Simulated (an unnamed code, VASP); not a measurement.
**BaLiMnF in VASP and in the unnamed code**

```
Ba Mn Li F
1.0
     4.09733    0.00000    0.00000
     0.00000    4.09733    0.00000
     0.00000    0.00000    9.57007
Ba Mn Li F
2 2 2 2
Direct
  0.25000 0.25000 0.32685
  0.75000 0.75000 0.67315
  0.25000 0.75000 0.00000
  0.75000 0.25000 0.00000
  0.75000 0.75000 0.14426
  0.25000 0.25000 0.85574
  0.25000 0.75000 0.50000
  0.75000 0.25000 0.50000
```

Alike in both runs: functional PBE; k mesh 4 × 4 × 2; occupations fermi-dirac, width 0.0391 eV; no spin polarisation.

The unnamed code relaxed the structure, and its values are those at the end. VASP's run is a single point on that final structure, the one shown.

|  | VASP | unnamed code |
| --- | --- | --- |
| version | VASP 6.6.1 | unnamed code |
| potentials or method | VASP PAW PBE potentials, release 64 (Ba_sv, Mn_pv, Li_sv, F), cutoff 750 eV | PAW plane waves |
| valence electrons in the cell | 66 | 70 |

```csv
,VASP,unnamed code,unnamed code less VASP
gap on the k mesh at the Fermi level (eV),none,none,-
pressure (GPa),0.6,0.0,-0.60
rms of the force components (eV/Å),0.039,0.000,-0.0383
```

A gap of «none» marks a metal or a gap that the smearing closes. With one functional, cell and mesh, what is left measures potentials, basis and numerics. VASP's potentials hold 66 valence electrons a cell and the unnamed code's 70, so a difference there can come from the potentials and not from the codes.

The k mesh is coarse, so the values compare programs but aren't converged. Neither program's run includes spin-orbit coupling.

Time and hardware:

|  | VASP | unnamed code |
| --- | --- | --- |
| wall time | not given | 67 s |
| run on | 1 core | 1 thread |
| processor | Intel Xeon 8259CL | Intel Xeon Platinum 8259CL (Skylake/Cascade Lake) |
| launch command | `mpirun -np 1 vasp_std > vasp.out` | `dft run input.yaml --threads 1 --pin off --max-ram 2560MiB --backend cpu --events-out ev --progress --plain --runs-dir out` |

Each run was timed once on a host shared with other jobs, which can slow it. The unnamed code's time covers its whole relaxation, of 9 steps. The unnamed code was a development build. These times show the scale of the cost.
